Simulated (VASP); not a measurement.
MoSe2: single point with PBE+D3(BJ)

The system is MoSe2, a slab with vacuum.

```
Mo Se
1.0
     3.23400    0.00000    0.00000
    -1.61700    2.80073    0.00000
     0.00000    0.00000   24.44405
Mo Se
1 2
Direct
  0.00000 0.00000 0.25511
  0.33333 0.66667 0.32613
  0.66667 0.33333 0.18409
```

```json
{"Program": "VASP 6.6.1", "Task": "single point", "Functional": "PBE", "Dispersion": "D3(BJ)", "Potentials or basis": "VASP PAW PBE potentials, release 64 (Mo_sv, Se)", "Cutoff": "400 eV", "k mesh": "12 × 12 × 1", "Occupations": "gaussian, width 0.1 eV", "Spin": "no spin polarisation", "Dipole correction": "yes", "Further INCAR settings": "ALGO = Normal; EDIFF = 1e-06; NBANDS = 20; NELMDL = -8"}
```

- Largest force: 0.035 eV/Å
- Band gap on the k mesh: zero (bands 13 and 14 overlap by 0.23 eV)
- Dispersion energy per atom: -0.354 eV

Forces on the atoms (eV/Å):
```
Mo   0.000  0.000  0.000
Se   0.000  0.000  0.035
Se   0.000  0.000 -0.035
```

Levels at points of the mesh, in eV from the Fermi level:
```csv
k point,band 9,band 10,band 11,band 12,band 13,band 14,band 15,band 16,band 17,band 18
"(0.00, 0.00, 0.00)",-2.97,-2.97,-1.40,-0.70,-0.70,0.71,0.71,3.37,3.37,3.89
"(0.50, 0.00, 0.00)",-4.62,-3.37,-2.70,-2.24,-1.01,1.18,1.54,3.22,3.79,4.60
```

Wall time 3.5 min on 1 thread of Intel Xeon 8259CL, with other jobs on the host, peak memory 0.27 GiB.
